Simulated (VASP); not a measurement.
Wanted: the native input for a VASP 6.6.1 run.

* Task: single point
* Functional: PBE
* Potentials or basis: VASP PAW PBE potentials, release 64 (Co)
* Cutoff: 520 eV
* k mesh: 14 × 14 × 8
* Occupations: fermi-dirac, width 0.1 eV
* Spin: no spin polarisation
* Dipole correction: no
* Further INCAR settings: ALGO = Normal; EDIFF = 1e-06; NBANDS = 16

The structure of Co lies in POSCAR:

```
Co
1.0
    2.4583938885      0.0000000000      0.0000000000
   -1.2291969442      2.1290315600      0.0000000000
    0.0000000000      0.0000000000      3.9606905031
Co
2
Direct
    0.3333333333      0.6666666667      0.2500000000
    0.6666666667      0.3333333333      0.7500000000
```

The input as run:

INCAR

```
PREC = Accurate ; ENCUT = 520
EDIFF = 1E-6 ; ISMEAR = -1
SIGMA = 0.1 ; LREAL = F
LASPH = T ; NELM = 60
ALGO = Normal ; ISIF = 2
LWAVE = F ; LCHARG = T
GGA = PE ; LELF = T
LVHAR = T ; NBANDS = 16
```

KPOINTS

```
regular mesh
0
Gamma
  14 14 8
```

Potentials or basis: VASP PAW PBE potentials, release 64 (Co).

The run is started by

```sh
$ cat potpaw_PBE.64/Co/POTCAR > POTCAR
$ mpirun -np 1 vasp_std > vasp.out
```

It gave:

```
Pressure               : -0.7 GPa
Band gap on the k mesh : zero (band 9 reaches 11.23 eV, above the bottom of band 10 at 9.66 eV)
```

Caveat: the run has no spin polarisation.

It took 14 s on 1 thread of Intel(R) Xeon(R) 6975P-C (Granite Rapids) (shared host), peak memory 0.14 GiB.
